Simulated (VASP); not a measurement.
# Bi (P-1) in VASP: electric field gradients with LDA

Aim: the electric field gradients of Bi with LDA.

Program: VASP 6.6.1. These are calculated values, not measurements. Logs are shortened: lines on timing, memory, paths and dates and some standing lists are left out, and cuts for length are marked.

## 1. The cell of the first run

The typed cell holds 2 atoms: a = 4.782 Å, b = 4.732 Å, c = 4.724 Å, α = 57.20°, β = 57.41°, γ = 57.09°.

## 2. Electric field gradients, LDA (equal xy, yz and zx shear strains of +1 %)

INCAR

```
  PREC = Accurate
  ENCUT = 520
  EDIFF = 1E-8
  ISMEAR = -1
  SIGMA = 0.03
  LREAL = False
  LASPH = True
  NELM = 80
  ALGO = Normal
  ISIF = 2
  LWAVE = False
  LCHARG = False
  GGA = CA
  LEFG = True
  NBANDS = 22
  KPAR = 4
```

KPOINTS

```
Automatic mesh
0
Gamma
  11 11 11
```

POSCAR

```
Bi
1.0
    2.2993312633      1.3434519746      3.9719265833
   -2.2466680935      1.3207219778      3.9491965865
    0.0066468302     -2.6048639523      3.9408768302
Bi
2
Direct
    0.2338900000      0.2338900000      0.2338900000
    0.7661100000      0.7661100000      0.7661100000
```

Potentials or basis: VASP PAW LDA potentials, release 64 (Bi_d).

Run with:

```bash
$ cat potpaw_LDA.64/Bi_d/POTCAR > POTCAR
$ mpirun -np 4 vasp_std > vasp.out
```

OUTCAR:

```text
PREC = Accurate
   ENCUT = 520
   EDIFF = 1E-8
   ISMEAR = -1
   LREAL = False
   LASPH = True
   NELM = 80
   ISIF = 2
   GGA = CA

 ion  position               nearest neighbor table
   1  0.234  0.234  0.234-   2 3.06   2 3.07   2 3.08   2 3.51   2 3.53   2 3.55
   2  0.766  0.766  0.766-   1 3.06   1 3.07   1 3.08   1 3.51   1 3.53   1 3.55

  LATTYP: Found a triclinic cell.
 ALAT       =     4.5263365162
 B/A-ratio  =     1.0043692043
 C/A-ratio  =     1.0436624976
 COS(alpha) =     0.0028210526
 COS(beta)  =     0.4773959359
 COS(gamma) =     0.4934652004

  Lattice vectors:

 A1 = (   2.2533149237,  -3.9255859301,  -0.0083197563)
 A2 = (   4.5459993568,   0.0227299968,   0.0227299968)
 A3 = (   0.0066468302,  -2.6048639523,   3.9408768302)

Analysis of symmetry for initial positions (statically):
=====================================================================
 Subroutine PRICEL returns:
 Original cell was already a primitive cell.

 Routine SETGRP: Setting up the symmetry group for a
 triclinic supercell.

 Subroutine GETGRP returns: Found  2 space group operations
 (whereof  2 operations were pure point group operations)
 out of a pool of  2 trial point group operations.

The static configuration has the point symmetry S_2 .

Analysis of symmetry for dynamics (positions and initial velocities):
=====================================================================
 Subroutine PRICEL returns:
 Original cell was already a primitive cell.

 Routine SETGRP: Setting up the symmetry group for a
 triclinic supercell.

 Subroutine GETGRP returns: Found  2 space group operations
 (whereof  2 operations were pure point group operations)
 out of a pool of  2 trial point group operations.

The dynamic configuration has the point symmetry S_2 .

 Subroutine INISYM returns: Found  2 space group operations
 (whereof  2 operations are pure point group operations),
 and found     1 'primitive' translations

----------------------------------------------------------------------------------------

                                     Primitive cell

  volume of cell :      70.7609

  direct lattice vectors                    reciprocal lattice vectors
[... 122 lines left out ...]
   NGX = 17   NGY = 17   NGZ = 17

 number of electron      30.0000004 magnetization

 Free energy of the ion-electron system (eV)
  ---------------------------------------------------
  ext. energy  EPLUGINS =         0.00000000
  ---------------------------------------------------
  free energy    TOTEN  =        -9.10371816 eV

  energy without entropy =       -9.10308991  energy(sigma->0) =       -9.10340404

 E-fermi :   5.9889     XC(G=0):  -9.7725

 val. band max:        5.9847874450   @ k =   0.2727   0.1818   0.2727
 cond. band min:       5.9927887715   @ k =   0.3636   0.1818   0.1818
 fundamental gap:      0.0080013265
 Fermi energy:         5.9888788396

 k-point     1 :       0.0000    0.0000    0.0000
  band No.  band energies     occupation
      1     -16.8525      2.00000
      2     -16.8435      2.00000
      3     -16.6966      2.00000
      4     -16.6941      2.00000
      5     -16.6784      2.00000
      6     -16.5116      2.00000
[... 589 lines left out ...]
     21      14.5072      0.00000
     22      15.6042      0.00000

 [... further k-points ...]

------------------------ aborting loop because EDIFF is reached ----------------------------------------

  FORCE on cell =-STRESS in cart. coord.  units (eV):
  Direction    XX          YY          ZZ          XY          YZ          ZX
  --------------------------------------------------------------------------------------
  -------------------------------------------------------------------------------------
  Total       -0.7059717     -0.8970174     -0.7380020     -0.0418473     -0.1908614     -0.0974383
  in kB      -15.9846929    -20.3103729    -16.7099263     -0.9475112     -4.3215055     -2.2062103
  external PRESSURE =     -17.6683307 kB  Pullay stress =       0.0000000 kB

 VOLUME and BASIS-vectors are now :
 -----------------------------------------------------------------------------
  energy-cutoff  :      520.00
  volume of cell :       70.76
      direct lattice vectors                 reciprocal lattice vectors
     2.299331263  1.343451975  3.971926583     0.218933260  0.125494267  0.082580678
    -2.246668093  1.320721978  3.949196586    -0.221035898  0.127683169  0.084769579
     0.006646830 -2.604863952  3.940876830     0.000844325 -0.254435749  0.085570773

 POSITION                                       TOTAL-FORCE (eV/Angst)
 -----------------------------------------------------------------------------------
      0.01387      0.01387      2.77440        -0.029785     -0.057280      0.060820
      0.04544      0.04544      9.08760         0.029785      0.057280     -0.060820
 -----------------------------------------------------------------------------------
    total drift:                                0.000000     -0.000000      0.000000

  FREE ENERGIE OF THE ION-ELECTRON SYSTEM (eV)
  ---------------------------------------------------
  free  energy   TOTEN  =        -9.1037181647 eV

  energy  without entropy=       -9.1030899055  energy(sigma->0) =       -9.10340404

 Electric field gradients (V/A^2)
---------------------------------------------------------------------
 ion       V_xx      V_yy      V_zz      V_xy      V_xz      V_yz
---------------------------------------------------------------------
   1      10.558    20.784   -31.341     4.124     7.437    13.238
   2      10.558    20.784   -31.341     4.124     7.437    13.238
---------------------------------------------------------------------

 Electric field gradients after diagonalization (V/A^2)
 (convention: |V_zz| > |V_xx| > |V_yy|)
----------------------------------------------------------------------
 ion       V_xx      V_yy      V_zz     asymmetry (V_yy - V_xx)/ V_zz
----------------------------------------------------------------------
   1      26.158     9.219   -35.377       0.479
   2      26.158     9.219   -35.377       0.479
----------------------------------------------------------------------

           NMR quadrupolar parameters

 Cq : quadrupolar parameter    Cq=e*Q*V_zz/h
 eta: asymmetry parameters     (V_yy - V_xx)/ V_zz
 Q  : nuclear electric quadrupole moment in mb (millibarn)
----------------------------------------------------------------------
 ion       Cq(MHz)       eta       Q (mb)
----------------------------------------------------------------------
   1      -0.086       0.479       1.000
   2      -0.086       0.479       1.000
----------------------------------------------------------------------
```

OSZICAR:

```text
N       E                     dE             d eps       ncg     rms          rms(c)
DAV:   1     0.307237805040E+03    0.30724E+03   -0.16176E+04 29320   0.163E+03
DAV:   2     0.171684907503E+02   -0.29007E+03   -0.28304E+03 29682   0.435E+02
DAV:   3    -0.820982307898E+01   -0.25378E+02   -0.25098E+02 35498   0.143E+02
DAV:   4    -0.908895882303E+01   -0.87914E+00   -0.87868E+00 36456   0.294E+01
DAV:   5    -0.912592834351E+01   -0.36970E-01   -0.36969E-01 41954   0.542E+00    0.108E+00
DAV:   6    -0.911071924477E+01    0.15209E-01   -0.19465E-02 38918   0.146E+00    0.628E-01
DAV:   7    -0.910375247059E+01    0.69668E-02   -0.12506E-02 37014   0.119E+00    0.102E-01
DAV:   8    -0.910371068410E+01    0.41786E-04   -0.13006E-03 34298   0.421E-01    0.198E-02
DAV:   9    -0.910371849460E+01   -0.78105E-05   -0.57454E-05 44756   0.561E-02    0.828E-03
DAV:  10    -0.910371809319E+01    0.40141E-06   -0.31356E-06 37356   0.155E-02    0.147E-03
DAV:  11    -0.910371815722E+01   -0.64028E-07   -0.21479E-07 37544   0.362E-03    0.705E-04
DAV:  12    -0.910371816471E+01   -0.74874E-08   -0.26094E-08 29636   0.117E-03
   1 F= -.91037182E+01 E0= -.91034040E+01  d E =-.628259E-03
```

stdout:

```text
POSCAR found type information on POSCAR Bi
 POSCAR found :  1 types and       2 ions
 scaLAPACK will be used
 LDA part: xc-table for (Slater(with rela. corr.)+CA(PZ))
 , standard interpolation
 POSCAR, INCAR and KPOINTS ok, starting setup
 FFT: planning ... GRIDC
 FFT: planning ... GRID_SOFT
 FFT: planning ... GRID
 WAVECAR not read
 entering main loop
ion   1
     0.0000690     0.0101398     0.0229630    -0.0431504     0.0106408    -0.0097359
     0.0000950     0.0101398     0.0229630    -0.0431504     0.0106408    -0.0097359
     0.0001308     0.0101398     0.0229630    -0.0431504     0.0106408    -0.0097359
     0.0001801     0.0101398     0.0229630    -0.0431504     0.0106408    -0.0097359

     0.0000690    -3.7779774   -12.1142262    24.8376106    -6.8077163     4.6778633
     0.0000950    -3.7747608   -12.1042520    24.8170438    -6.8021486     4.6740076
     0.0001308    -3.7699153   -12.0892375    24.7860854    -6.7937708     4.6682031
     0.0001801    -3.7626478   -12.0667345    24.7396878    -6.7812194     4.6595029

ion   2
     0.0000690     0.0101398     0.0229630    -0.0431504     0.0106408    -0.0097359
     0.0000950     0.0101398     0.0229630    -0.0431504     0.0106408    -0.0097359
     0.0001308     0.0101398     0.0229630    -0.0431504     0.0106408    -0.0097359
     0.0001801     0.0101398     0.0229630    -0.0431504     0.0106408    -0.0097359

     0.0000690    -3.7779774   -12.1142262    24.8376106    -6.8077163     4.6778633
     0.0000950    -3.7747608   -12.1042520    24.8170438    -6.8021486     4.6740076
     0.0001308    -3.7699153   -12.0892375    24.7860854    -6.7937708     4.6682031
     0.0001801    -3.7626478   -12.0667345    24.7396878    -6.7812194     4.6595029
```

Wall time 3.7 min (4 MPI ranks of Oxide Virtual Turin-like, shared host); peak memory 0.77 GiB.

Results:

```yaml
Free_energy: -9.1037 eV
Pressure: -1.8 GPa
Largest_force: 0.089 eV/Å
Band_gap_on_the_k_mesh: zero (bands 15 and 16 overlap by 0.11 eV)
Largest_electric_field_gradient_by_atom: Bi -35.4 V/Å²
```

Forces on the atoms (eV/Å):
```
Bi  -0.030 -0.057  0.061
Bi   0.030  0.057 -0.061
```

Levels at points of the mesh, in eV from the Fermi level:
```tsv
k point	band 13	band 14	band 15	band 16	band 17	band 18
(0.00, 0.00, 0.00)	-1.45	-1.26	-1.10	2.49	2.89	3.03
```

Electric field gradients, principal values (V/Å²):
```tsv
atom	least	middle	greatest (by size)
1 Bi	9.219	26.158	-35.377
2 Bi	9.219	26.158	-35.377
```

Caveat: the cell differs from its parent crystal (equal xy, yz and zx shear strains of +1 %); without QUAD_EFG the Cq values of the log hold for a quadrupole moment of 1 mb, not for the nuclei; spin-orbit coupling is left out, which moves the levels of the heavy elements.
